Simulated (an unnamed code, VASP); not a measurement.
# One calculation of N, two programs

INCAR

```
  ALGO = Normal
  EDIFF = 1E-7
  ENCUT = 520
  GGA = CA
  ISIF = 2
  ISMEAR = 0
  ISPIN = 2
  LASPH = True
  LCHARG = False
  LORBIT = 11
  LREAL = False
  LWAVE = False
  MAGMOM = 3.18 3.18
  NBANDS = 16
  NELM = 150
  PREC = Accurate
  SIGMA = 0.05
```

KPOINTS

```
k-points
0
Gamma
  12 12 6
```

File POSCAR:

```
N
1.0
    3.6290016496      0.0000000000      0.0000000000
   -1.8145008248      3.1428076190      0.0000000000
    0.0000000000      0.0000000000      6.0667000000
N
2
Direct
    0.3333333333      0.6666666667      0.2500000000
    0.6666666667      0.3333333333      0.7500000000
```

Input for the unnamed code:

```yaml
crystal:
  lattice:
    - [3.6290016496, 0.0, 0.0]
    - [-1.8145008248, 3.142807619, 0.0]
    - [0.0, 0.0, 6.0667]
  atoms:
    - { symbol: "N", position: [0.3333333333, 0.6666666667, 0.25], spin: 3.18 }
    - { symbol: "N", position: [0.6666666667, 0.3333333333, 0.75], spin: 3.18 }
basis:
  ecutwfc: 420
kpoints:
  mp_grid: { grid: [12, 12, 6] }
hamiltonian:
  xc: lda
scf:
  occupations: { method: gaussian, width: 0.05 }
output:
  forces: true
  stress: true
  eigenvalues: true
  populations: true
magnetization:
  spin_polarized: true
```

Change from the starting cell: strain +0.000 along x and y, +0.030 along z, atoms carried along.

Alike in both runs: task single point; functional LDA; k mesh 12 × 12 × 6; occupations gaussian, width 0.05 eV; collinear spin.

```csv
,VASP,unnamed code
version,VASP 6.6.1,unnamed code
potentials or method,"VASP PAW LDA potentials, release 64 (N)","scalar-relativistic, plane waves, PAW"
plane-wave cutoff (eV),520,420
valence electrons in the cell,10,10
```

```csv
,VASP,unnamed code,unnamed code less VASP
gap on the k mesh at the Fermi level (eV),2.17,2.30,+0.129
least direct gap on the mesh (eV),2.17,2.30,+0.129
pressure (GPa),-0.4,-0.3,+0.07
net moment per atom (μB),3.00,3.00,0.000
size of the moment on the site where the two differ most (μB),1.92,2.89,+0.970
```

LDA's correlation is that of Perdew and Zunger in VASP and of Perdew and Wang (1992) in the unnamed code. Site moments also hang on the region over which each program counts them.

Run times:

|  | unnamed code | VASP |
| --- | --- | --- |
| wall time | 7.6 s | not given |
| run on | 1 thread | 1 core |
| processor | Arm Neoverse V1 | AMD EPYC 7R43 (Zen 3) |
| launch command | `dft run input.yaml --threads 1 --pin off --max-ram 2560MiB --backend cpu --events-out ev --progress --plain --runs-dir out` | `mpirun -np 1 vasp_std > vasp.out` |

Each run was timed once on a shared host, so it is rough. A run may also have computed things that aren't shown. The unnamed code was a development build.
